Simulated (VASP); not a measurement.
# Mn (P6/mmm) in VASP: further runs, part 2 of 2

VASP 6.6.1. Earlier steps stand in the parts before.

## (4) Single point, revPBE (volume scaled by 0.88)

File INCAR:

```
SYSTEM = Mn
ALGO = Normal
EDIFF = 1E-7
ENCUT = 520
GGA = RE
ISIF = 2
ISMEAR = -1
LASPH = .TRUE.
LCHARG = .FALSE.
LREAL = .FALSE.
LWAVE = .FALSE.
NBANDS = 26
NELM = 100
PREC = Accurate
SIGMA = 0.1
```

File KPOINTS:

```
k-points
0
G
  10 10 14
  0 0 0
```

File POSCAR:

```
Mn
1.0
    3.7622883471      0.0000000000      0.0000000000
   -1.8811441735      3.2582372850      0.0000000000
    0.0000000000      0.0000000000      2.3586931756
Mn
3
Direct
    0.0000000000      0.0000000000      0.0000000000
    0.3333333333      0.6666666667      0.5000000000
    0.6666666667      0.3333333333      0.5000000000
```

Potentials or basis: VASP PAW PBE potentials, release 64 (Mn_pv).

Started as:

```console
> cat potpaw_PBE.64/Mn_pv/POTCAR > POTCAR
> mpirun -np 1 vasp_std > vasp.out
```

OUTCAR:

```text
SYSTEM = Mn
   EDIFF = 1E-7
   ENCUT = 520
   GGA = RE
   ISIF = 2
   ISMEAR = -1
   LASPH = .TRUE.
   LREAL = .FALSE.
   NELM = 100
   PREC = Accurate

 ion  position               nearest neighbor table
   1  0.000  0.000  0.000-   2 2.47   3 2.47   2 2.47   3 2.47   3 2.47   3 2.47   2 2.47   2 2.47
                             3 2.47   3 2.47   2 2.47   2 2.47
   2  0.333  0.667  0.500-   3 2.17   3 2.17   3 2.17   1 2.47   1 2.47   1 2.47   1 2.47   1 2.47
                             1 2.47
   3  0.667  0.333  0.500-   2 2.17   2 2.17   2 2.17   1 2.47   1 2.47   1 2.47   1 2.47   1 2.47
                             1 2.47

  LATTYP: Found a hexagonal cell.
 ALAT       =     3.7622883471
 C/A-ratio  =     0.6269304631

  Lattice vectors:

 A1 = (   3.7622883471,   0.0000000000,   0.0000000000)
 A2 = (  -1.8811441735,   3.2582372850,   0.0000000000)
 A3 = (   0.0000000000,   0.0000000000,   2.3586931756)

Analysis of symmetry for initial positions (statically):
=====================================================================
 Subroutine PRICEL returns:
 Original cell was already a primitive cell.

 Routine SETGRP: Setting up the symmetry group for a
 hexagonal supercell.
[... 168 lines left out ...]

 E-fermi :  12.1521     XC(G=0): -14.5882

 val. band max:       12.1465985582   @ k =   0.0000   0.0000   0.0000
 cond. band min:      12.1851367596   @ k =   0.5000   0.0000   0.2857
 fundamental gap:      0.0385382014
 Fermi energy:        12.1520859446

 k-point     1 :       0.0000    0.0000    0.0000
  band No.  band energies     occupation
      1     -36.3311      2.00000
      2     -36.3311      2.00000
      3     -35.8952      2.00000
      4     -35.8952      2.00000
      5     -35.6889      2.00000
      6     -35.4287      2.00000
[... 685 lines left out ...]
     25      14.3006      0.00000
     26      14.5668      0.00000

 [... further k-points ...]

------------------------ aborting loop because EDIFF is reached ----------------------------------------

  FORCE on cell =-STRESS in cart. coord.  units (eV):
  Direction    XX          YY          ZZ          XY          YZ          ZX
  --------------------------------------------------------------------------------------
  -------------------------------------------------------------------------------------
  Total        8.2192027      8.2192027      7.6602037      0.0000000      0.0000000      0.0000000
  in kB      455.4430067    455.4430067    424.4677172      0.0000000      0.0000000      0.0000000
  external PRESSURE =     445.1179102 kB  Pullay stress =       0.0000000 kB

 VOLUME and BASIS-vectors are now :
 -----------------------------------------------------------------------------
  energy-cutoff  :      520.00
  volume of cell :       28.91
      direct lattice vectors                 reciprocal lattice vectors
     3.762288347  0.000000000  0.000000000     0.265795683  0.153457209  0.000000000
    -1.881144174  3.258237285  0.000000000     0.000000000  0.306914418  0.000000000
     0.000000000  0.000000000  2.358693176     0.000000000  0.000000000  0.423963579

 POSITION                                       TOTAL-FORCE (eV/Angst)
 -----------------------------------------------------------------------------------
      0.00000      0.00000      0.00000         0.000000      0.000000     -0.000000
     -0.00000      2.17216      1.17935        -0.000000      0.000000     -0.000000
      1.88114      1.08608      1.17935         0.000000     -0.000000      0.000000
 -----------------------------------------------------------------------------------
    total drift:                               -0.000000      0.000000     -0.000000

  FREE ENERGIE OF THE ION-ELECTRON SYSTEM (eV)
  ---------------------------------------------------
  free  energy   TOTEN  =       -24.9740438505 eV

  energy  without entropy=      -24.8780421246  energy(sigma->0) =      -24.92604299
```

OSZICAR:

```text
N       E                     dE             d eps       ncg     rms          rms(c)
DAV:   1     0.423713153043E+03    0.42371E+03   -0.22249E+04  6240   0.211E+03
DAV:   2    -0.559762242300E+01   -0.42931E+03   -0.41855E+03  5876   0.554E+02
DAV:   3    -0.286556849361E+02   -0.23058E+02   -0.22327E+02  6094   0.145E+02
DAV:   4    -0.291051053803E+02   -0.44942E+00   -0.44764E+00  6362   0.211E+01
DAV:   5    -0.291128500286E+02   -0.77446E-02   -0.77444E-02  6152   0.288E+00    0.251E+01
DAV:   6    -0.254558964229E+02    0.36570E+01   -0.27663E+01  6020   0.557E+01    0.916E+00
DAV:   7    -0.311842530955E+02   -0.57284E+01   -0.46096E+01  7122   0.727E+01    0.330E+01
DAV:   8    -0.249896471465E+02    0.61946E+01   -0.35125E+01  6766   0.334E+01    0.193E+00
DAV:   9    -0.249898829590E+02   -0.23581E-03   -0.33918E-01  5966   0.497E+00    0.122E+00
DAV:  10    -0.249754590811E+02    0.14424E-01   -0.63049E-02  6228   0.229E+00    0.501E-01
DAV:  11    -0.249740878144E+02    0.13713E-02   -0.81534E-03  5968   0.105E+00    0.108E-01
DAV:  12    -0.249740654828E+02    0.22332E-04   -0.16893E-04  6320   0.164E-01    0.672E-02
DAV:  13    -0.249740483337E+02    0.17149E-04   -0.11441E-05  6024   0.364E-02    0.198E-02
DAV:  14    -0.249740453970E+02    0.29366E-05   -0.65434E-06  6108   0.265E-02    0.918E-03
DAV:  15    -0.249740440121E+02    0.13850E-05   -0.95595E-07  5256   0.960E-03    0.207E-03
DAV:  16    -0.249740437317E+02    0.28031E-06   -0.30865E-08  2988   0.223E-03    0.688E-04
DAV:  17    -0.249740438631E+02   -0.13132E-06   -0.38526E-08  2976   0.232E-03    0.124E-04
DAV:  18    -0.249740438505E+02    0.12582E-07   -0.43588E-09  2964   0.740E-04
   1 F= -.24974044E+02 E0= -.24926043E+02  d E =-.960017E-01
```

stdout:

```text
POSCAR found type information on POSCAR Mn
 POSCAR found :  1 types and       3 ions
 scaLAPACK will be used
 -----------------------------------------------------------------------------
|                                                                             |
|                                                                             |
|     You enforced a specific xc type in the INCAR file but a different       |
|     I HOPE YOU KNOW WHAT YOU ARE DOING!                                     |
|                                                                             |
 -----------------------------------------------------------------------------

 LDA part: xc-table for (Slater+PW92), standard interpolation
 POSCAR, INCAR and KPOINTS ok, starting setup
 FFT: planning ... GRIDC
 FFT: planning ... GRID_SOFT
 FFT: planning ... GRID
 WAVECAR not read
 entering main loop
```

It took 37 s on 1 thread of Intel Xeon 6975P-C (Granite Rapids), shared host; peak memory 0.18 GiB.

What came out:

| Quantity | Value |
| --- | --- |
| Free energy | -24.9740 eV |
| Pressure | 44.5 GPa |

Caveat: the PAW data sets were made with another functional, which shifts forces and pressure a little; the run has no spin polarisation.

## (5) Single point, revPBE (volume scaled by 0.92)

File INCAR:

```
PREC = Accurate ; ENCUT = 520
EDIFF = 1E-6 ; ISMEAR = -1
SIGMA = 0.1 ; LREAL = False
LASPH = True ; NELM = 100
ALGO = Normal ; ISIF = 2
LWAVE = False ; LCHARG = True
GGA = RE ; LELF = True
LVHAR = True ; NBANDS = 26
```

File KPOINTS:

```
regular mesh
0
Gamma
  10 10 14
```

File POSCAR:

```
Mn
1.0
    3.8184501845      0.0000000000      0.0000000000
   -1.9092250922      3.3068748629      0.0000000000
    0.0000000000      0.0000000000      2.3939027423
Mn
3
Direct
    0.0000000000      0.0000000000      0.0000000000
    0.3333333333      0.6666666667      0.5000000000
    0.6666666667      0.3333333333      0.5000000000
```

Started as:

```console
> cat potpaw_PBE.64/Mn_pv/POTCAR > POTCAR
> mpirun -np 1 vasp_std > vasp.out
```

Wall time 32 s (1 thread of Intel Xeon 6975P-C (Granite Rapids), shared host); peak memory 0.18 GiB.

It converged, with:

```yaml
Free_energy: -25.2629 eV
Pressure: 26.4 GPa
```

Stress tensor (GPa, compression positive):
```
27.02  0.00  0.00
 0.00 27.02  0.00
 0.00  0.00 25.11
```

Levels at points of the mesh, in eV from the Fermi level:
```csv
k point,band 16,band 17,band 18,band 19,band 20,band 21,band 22,band 23
"(0.00, 0.00, 0.00)",-1.85,-1.23,-0.61,-0.61,-0.11,-0.11,0.00,0.00
"(0.50, 0.00, 0.00)",-1.69,-1.24,-1.05,0.07,0.16,1.31,1.37,1.53
"(0.00, 0.00, 0.50)",-0.76,-0.76,-0.70,-0.70,1.51,1.51,1.94,1.94
"(0.50, 0.00, 0.50)",-1.50,-0.76,-0.71,0.06,0.45,1.23,1.68,1.90
```

Caveat: the PAW data sets were made with another functional, which shifts forces and pressure a little; the run has no spin polarisation. Spin polarisation is off, so any magnetic state and its effect on volume and gap are missing.

## (6) Summary

| cell | k mesh | gap on the mesh (eV) | pressure (GPa) |
| --- | --- | --- | --- |
| a = 3.926, b = 3.926, c = 2.461 Å, angles 90.0, 90.0, 120.0°, 3 atoms | 9 × 9 × 13 | none | 0.1 |
| a = 3.762, b = 3.762, c = 2.359 Å, angles 90.0, 90.0, 120.0°, 3 atoms | 10 × 10 × 14 | none | 44.5 |
| a = 3.818, b = 3.818, c = 2.394 Å, angles 90.0, 90.0, 120.0°, 3 atoms | 10 × 10 × 14 | none | 26.4 |

Alike in all rows: task single point; level revPBE; potentials or basis VASP PAW PBE potentials, release 64 (Mn_pv); no spin polarisation; cutoff (eV) 520; smearing fermi-dirac 0.1 eV.

Caveats: the PAW data sets were made with another functional, which shifts forces and pressure a little; the run has no spin polarisation.

Absolute energies hang on the potentials; compare differences alone.
